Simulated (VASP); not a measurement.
# Ir3Ru2 (P-6m2) in VASP: single point with PBE

Aim: the single point of Ir3Ru2 with PBE.

Everything below comes from runs of VASP 6.6.1. Logs are shortened: lines on timing, memory, paths and dates and some standing lists are left out, and cuts for length are marked.

## Step 1: The cell of the first run

It takes space group P-6m2 (No. 187, hexagonal). The conventional cell has a = 2.740 Å, b = 2.740 Å, c = 21.876 Å, α = 90.00°, β = 90.00°, γ = 120.00°. Within 3.5 Å of Ru (site symmetry 3m) lie 6 Ir at 2.69 to 2.70 Å and 6 Ru at 2.74 Å. Within 3.5 Å of Ru (site symmetry 3m) lie 6 Ir at 2.67 to 2.69 Å and 6 Ru at 2.74 Å. Within 3.6 Å of Ir (site symmetry -6m2) lie 6 Ru at 2.70 Å and 6 Ir at 2.74 Å. Ir (site symmetry 3m) has 6 Ru at 2.69 Å and 6 Ir at 2.74 Å within 3.5 Å. Ir (site symmetry 3m) has 3 Ru at 2.67 Å and 9 Ir at 2.74 to 2.75 Å within 3.5 Å. Within 3.6 Å of Ir (site symmetry -6m2) lie 12 Ir at 2.74 to 2.75 Å.

## Step 2: Single point, PBE

Input file INCAR:

```
PREC     = Accurate       # precision mode
ENCUT    = 500            # plane-wave cutoff, eV
EDIFF    = 1E-6           # SCF threshold, eV
ISMEAR   = 0              # smearing method
SIGMA    = 0.2            # smearing width, eV
LREAL    = F              # projectors in reciprocal space
LASPH    = T              # aspherical terms in the spheres
NELM     = 300            # most SCF steps
ALGO     = All            # electronic algorithm
ISIF     = 2              # what is computed and relaxed
LWAVE    = F              # write WAVECAR
LCHARG   = F              # write CHGCAR
GGA      = PE             # functional
NBANDS   = 66             # bands
GGA_COMPAT= F            
ISEARCH  = 1            
KPAR     = 4
```

Input file KPOINTS:

```
Automatic mesh
0
Gamma
  12 12 1
```

Input file POSCAR:

```
Ir3Ru2
1.0
    2.7398362281      0.0000000000      0.0000000000
   -1.3699181140      2.3727677757      0.0000000000
    0.0000000000      0.0000000000     21.8756205000
Ru Ir
4 6
Direct
    0.6666666667      0.3333333333      0.0997930000
    0.6666666667      0.3333333333      0.2986790000
    0.6666666667      0.3333333333      0.7013210000
    0.6666666667      0.3333333333      0.9002070000
    0.3333333333      0.6666666667      0.0000000000
    0.3333333333      0.6666666667      0.1991900000
    0.3333333333      0.6666666667      0.3971630000
    0.3333333333      0.6666666667      0.6028370000
    0.3333333333      0.6666666667      0.8008100000
    0.6666666667      0.3333333333      0.5000000000
```

Potentials or basis: VASP PAW PBE potentials, release 64 (Ru_pv, Ir).

On the command line:

```console
$ cat potpaw_PBE.64/Ru_pv/POTCAR potpaw_PBE.64/Ir/POTCAR > POTCAR
$ mpirun -np 4 vasp_std > vasp.out
```

OUTCAR:

```text
PREC = Accurate
   ENCUT = 500
   EDIFF = 1E-6
   ISMEAR = 0
   LREAL = F
   LASPH = T
   NELM = 300
   ISIF = 2
   GGA = PE

 ion  position               nearest neighbor table
   1  0.667  0.333  0.100-   6 2.69   6 2.69   6 2.69   5 2.70   5 2.70   5 2.70
   2  0.667  0.333  0.299-   7 2.67   7 2.67   7 2.67   6 2.69   6 2.69   6 2.69
   3  0.667  0.333  0.701-   8 2.67   8 2.67   8 2.67   9 2.69   9 2.69   9 2.69
   4  0.667  0.333  0.900-   9 2.69   9 2.69   9 2.69   5 2.70   5 2.70   5 2.70
   5  0.333  0.667  0.000-   1 2.70   4 2.70   1 2.70   4 2.70   1 2.70   4 2.70
   6  0.333  0.667  0.199-   1 2.69   1 2.69   1 2.69   2 2.69   2 2.69   2 2.69
   7  0.333  0.667  0.397-   2 2.67   2 2.67   2 2.67  10 2.75  10 2.75  10 2.75
   8  0.333  0.667  0.603-   3 2.67   3 2.67   3 2.67  10 2.75  10 2.75  10 2.75
   9  0.333  0.667  0.801-   4 2.69   4 2.69   4 2.69   3 2.69   3 2.69   3 2.69
  10  0.667  0.333  0.500-   7 2.75   8 2.75   7 2.75   8 2.75   7 2.75   8 2.75

  LATTYP: Found a hexagonal cell.
 ALAT       =     2.7398362281
 C/A-ratio  =     7.9842803287

  Lattice vectors:

 A1 = (   2.7398362281,   0.0000000000,   0.0000000000)
 A2 = (  -1.3699181140,   2.3727677757,   0.0000000000)
 A3 = (   0.0000000000,   0.0000000000,  21.8756205000)

Analysis of symmetry for initial positions (statically):
=====================================================================
 Subroutine PRICEL returns:
 Original cell was already a primitive cell.

 Routine SETGRP: Setting up the symmetry group for a
 hexagonal supercell.

 Subroutine GETGRP returns: Found 12 space group operations
 (whereof 12 operations were pure point group operations)
 out of a pool of 24 trial point group operations.

The static configuration has the point symmetry D_3h.

Analysis of symmetry for dynamics (positions and initial velocities):
=====================================================================
 Subroutine PRICEL returns:
 Original cell was already a primitive cell.

 Routine SETGRP: Setting up the symmetry group for a
 hexagonal supercell.

 Subroutine GETGRP returns: Found 12 space group operations
 (whereof 12 operations were pure point group operations)
 out of a pool of 24 trial point group operations.

The dynamic configuration has the point symmetry D_3h.

 Subroutine INISYM returns: Found 12 space group operations
 (whereof 12 operations are pure point group operations),
 and found     1 'primitive' translations

----------------------------------------------------------------------------------------

                                     Primitive cell

  volume of cell :     142.2133

  direct lattice vectors                    reciprocal lattice vectors
     2.739836228  0.000000000  0.000000000     0.364985319  0.210724372  0.000000000
    -1.369918114  2.372767776  0.000000000     0.000000000  0.421448744  0.000000000
     0.000000000  0.000000000 21.875620500     0.000000000  0.000000000  0.045712989

  length of vectors
     2.739836228  2.739836228 21.875620500     0.421448744  0.421448744  0.045712989

  position of ions in fractional coordinates (direct lattice)
     0.666666667  0.333333333  0.099793000
     0.666666667  0.333333333  0.298679000
     0.666666667  0.333333333  0.701321000
     0.666666667  0.333333333  0.900207000
     0.333333333  0.666666667  0.000000000
     0.333333333  0.666666667  0.199190000
     0.333333333  0.666666667  0.397163000
     0.333333333  0.666666667  0.602837000
     0.333333333  0.666666667  0.800810000
     0.666666667  0.333333333  0.500000000

  ion indices of the primitive-cell ions
   primitive index   ion index
                 1           1
                 2           2
                 3           3
                 4           4
                 5           5
                 6           6
                 7           7
                 8           8
                 9           9
                10          10

----------------------------------------------------------------------------------------

 KPOINTS: Automatic mesh

Automatic generation of k-mesh.
 Grid dimensions read from file:
 generate k-points for:   12   12    1

 Generating k-lattice:

  Cartesian coordinates                     Fractional coordinates (reciprocal lattice)
     0.030415443  0.017560364  0.000000000     0.083333333  0.000000000  0.000000000
     0.000000000  0.035120729  0.000000000     0.000000000  0.083333333  0.000000000
     0.000000000  0.000000000  0.045712989     0.000000000  0.000000000  1.000000000

  Length of vectors
     0.035120729  0.035120729  0.045712989

  Shift w.r.t. Gamma in fractional coordinates (k-lattice)
     0.000000000  0.000000000  0.000000000

 Subroutine IBZKPT returns following result:
 ===========================================

 Found     19 irreducible k-points:

 Following reciprocal coordinates:
            Coordinates               Weight
  0.000000  0.000000  0.000000      1.000000
  0.083333  0.000000  0.000000      6.000000
  0.166667  0.000000  0.000000      6.000000
  0.250000  0.000000  0.000000      6.000000
  0.333333  0.000000  0.000000      6.000000
  0.416667  0.000000  0.000000      6.000000
[... 11 lines left out ...]
  0.333333  0.250000  0.000000     12.000000
  0.333333  0.333333  0.000000      2.000000
   k-points           NKPTS =     19   k-points in BZ     NKDIM =     19   number of bands    NBANDS=     66
   number of dos      NEDOS =    301   number of ions     NIONS =     10
   total plane-waves  NPLWV =  64000
   dimension x,y,z NGX =    20 NGY =   20 NGZ =  160
   dimension x,y,z NGXF=    40 NGYF=   40 NGZF=  320
   ions per type =               4   6
   NGX,Y,Z   is equivalent  to a cutoff of  12.14, 12.14, 12.16 a.u.
   NGXF,Y,Z  is equivalent  to a cutoff of  24.27, 24.27, 24.32 a.u.
 SYSTEM =  unknown system
   PREC   = accura    normal or accurate (medium, high low for compatibility)
   ISTART =      0    job   : 0-new  1-cont  2-samecut
   ICHARG =      2    charge: 1-file 2-atom 10-const
   ISPIN  =      1    spin polarized calculation?
   LNONCOLLINEAR =      F non collinear calculations
   LSORBIT =      F    spin-orbit coupling
   LASPH  =      T    aspherical Exc in radial PAW
   ENCUT  =  500.0 eV  36.75 Ry    6.06 a.u.   5.00  5.00 39.88*2*pi/ulx,y,z
   NELM   =    300;   NELMIN=  2; NELMDL= -5     # of ELM steps
   EDIFF  = 0.1E-05   stopping-criterion for ELM
   LREAL  =      F    real-space projection
   EDIFFG = 0.1E-04   stopping-criterion for IOM
   NSW    =      0    number of steps for IOM
   IBRION =     -1    ionic relax: 0-MD 1-quasi-New 2-CG
   NFREE  =      0    steps in history (QN), initial steepest desc. (CG)
   ISIF   =      2    stress and relaxation
   ISYM   =      2    0-nonsym 1-usesym 2-fastsym
   POTIM  = 0.5000    time-step for ionic-motion
   TEBEG  =    0.0;   TEEND  =   0.0 temperature during run
   PSTRESS=    0.0 pullay stress
   NELECT =     110.0000    total number of electrons
   NUPDOWN=      -1.0000    fix difference up-down
   EMIN   =  10.00;   EMAX   =-10.00  energy-range for DOS
   EFERMI =   0.00;   METHOD = LEGACY
   ISMEAR =     0;   SIGMA  =   0.20  broadening in eV -4-tet -1-fermi 0-gaus
   EFERMI_NEDOS =   21; number of points for ismear=-14 and -15
   IALGO  =     58    algorithm
   IMIX   =      4    mixing-type and parameters
     AMIX     =   0.40;   BMIX     =  1.00
     AMIX_MAG =   1.60;   BMIX_MAG =  1.00
  volume/ion in A,a.u.               =      14.22        95.97
  Fermi-wavevector in a.u.,A,eV,Ry     =   1.502769  2.839822 30.726249  2.258316
  Thomas-Fermi vector in A             =   2.613967
   LORBIT       =      0    0 simple, 1 ext, 2 COOP (PROOUT), +10 PAW based schemes
   GGA     = PE    functional components
   LHFCALC =     F    Hartree Fock is set to
   AEXX    =    0.0000 exact exchange contribution
   IVDW    =     0    specifies the selected vdW correction
   LEPSILON=     F    determine dielectric tensor
   LRPA    =     F    only Hartree local field effects (RPA)
 non-spin polarized calculation
 Gauss-broadening in eV      SIGMA  =   0.20
  energy-cutoff  :      500.00
  volume of cell :      142.21
 maximum number of plane-waves:      3663
 NGX is ok and might be reduce to    20

 number of electron     110.0000005 magnetization

 Free energy of the ion-electron system (eV)
  ---------------------------------------------------
  ext. energy  EPLUGINS =         0.00000000
  ---------------------------------------------------
  free energy    TOTEN  =       -90.20963457 eV

  energy without entropy =      -89.99144854  energy(sigma->0) =      -90.10054156

 E-fermi :  11.1404     XC(G=0): -13.9103

 val. band max:       11.1254076187   @ k =   0.2500   0.0000   0.0000
 cond. band min:      11.1574009357   @ k =   0.2500   0.2500   0.0000
 fundamental gap:      0.0319933171
 Fermi energy:        11.1403996851

 k-point     1 :       0.0000    0.0000    0.0000
  band No.  band energies     occupation
      1     -32.2507      2.00000
      2     -32.2507      2.00000
      3     -32.1900      2.00000
      4     -32.1812      2.00000
      5     -31.7592      2.00000
      6     -31.7592      2.00000
[... 58 lines left out ...]
     65      11.4242      0.05123
     66      11.5477      0.00309

 k-point     2 :       0.0833    0.0000    0.0000
  band No.  band energies     occupation
      1     -32.2444      2.00000
      2     -32.2444      2.00000
      3     -32.1834      2.00000
      4     -32.1753      2.00000
      5     -31.8041      2.00000
      6     -31.8041      2.00000
[... 1162 lines left out ...]
     65      15.6238      0.00000
     66      16.3587      0.00000

 k-point    19 :       0.3333    0.3333    0.0000
  band No.  band energies     occupation
      1     -32.2171      2.00000
      2     -32.2171      2.00000
      3     -32.2130      2.00000
      4     -32.2130      2.00000
      5     -32.1755      2.00000
      6     -32.1725      2.00000
[... 58 lines left out ...]
     65      16.2114      0.00000
     66      16.3590      0.00000

------------------------ aborting loop because EDIFF is reached ----------------------------------------

  FORCE on cell =-STRESS in cart. coord.  units (eV):
  Direction    XX          YY          ZZ          XY          YZ          ZX
  --------------------------------------------------------------------------------------
  -------------------------------------------------------------------------------------
  Total        0.3651350      0.3651350      0.6727303      0.0000000     -0.0000000      0.0000000
  in kB        4.1136168      4.1136168      7.5789899      0.0000000     -0.0000000      0.0000000
  external PRESSURE =       5.2687411 kB  Pullay stress =       0.0000000 kB

 VOLUME and BASIS-vectors are now :
 -----------------------------------------------------------------------------
  energy-cutoff  :      500.00
  volume of cell :      142.21
      direct lattice vectors                 reciprocal lattice vectors
     2.739836228  0.000000000  0.000000000     0.364985319  0.210724372  0.000000000
    -1.369918114  2.372767776  0.000000000     0.000000000  0.421448744  0.000000000
     0.000000000  0.000000000 21.875620500     0.000000000  0.000000000  0.045712989

 POSITION                                       TOTAL-FORCE (eV/Angst)
 -----------------------------------------------------------------------------------
      1.36992      0.79092      2.18303         0.000000     -0.000000      0.001070
      1.36992      0.79092      6.53379        -0.000000      0.000000     -0.011074
      1.36992      0.79092     15.34183        -0.000000      0.000000      0.011074
      1.36992      0.79092     19.69259        -0.000000     -0.000000     -0.001070
     -0.00000      1.58185      0.00000         0.000000     -0.000000      0.000000
     -0.00000      1.58185      4.35740         0.000000     -0.000000      0.002345
     -0.00000      1.58185      8.68819         0.000000     -0.000000     -0.060590
     -0.00000      1.58185     13.18743        -0.000000     -0.000000      0.060590
     -0.00000      1.58185     17.51822         0.000000     -0.000000     -0.002345
      1.36992      0.79092     10.93781         0.000000     -0.000000      0.000000
 -----------------------------------------------------------------------------------
    total drift:                                0.000000     -0.000000      0.000000

  FREE ENERGIE OF THE ION-ELECTRON SYSTEM (eV)
  ---------------------------------------------------
  free  energy   TOTEN  =       -90.2096345715 eV

  energy  without entropy=      -89.9914469772  energy(sigma->0) =      -90.10054077
```

Run time: 3.6 min. Hardware: 4 MPI ranks of Intel Xeon 6975P-C (Granite Rapids), shared host; peak memory 0.44 GiB.

Results:

```
Free energy            : -90.2096 eV
Pressure               : 0.5 GPa
Largest force          : 0.061 eV/Å
Band gap on the k mesh : zero (bands 55 and 56 overlap by 2.43 eV)
```

Forces on the atoms (eV/Å):
```
Ru   0.000  0.000  0.001
Ru   0.000  0.000 -0.011
Ru   0.000  0.000  0.011
Ru   0.000  0.000 -0.001
Ir   0.000  0.000  0.000
Ir   0.000  0.000  0.002
Ir   0.000  0.000 -0.061
Ir   0.000  0.000  0.061
Ir   0.000  0.000 -0.002
Ir   0.000  0.000  0.000
```

Levels at points of the mesh, in eV from the Fermi level:
```csv
k point,band 50,band 51,band 52,band 53,band 54,band 55
"(0.00, 0.00, 0.00)",-2.11,-2.11,-1.56,-1.56,-1.52,-1.52
"(0.50, 0.00, 0.00)",0.49,0.63,0.76,0.87,0.91,0.92
```

Caveat: spin-orbit coupling is left out, which moves the levels of the heavy elements.

The gap in the log of VASP goes by the Fermi energy; the results here count the filled bands.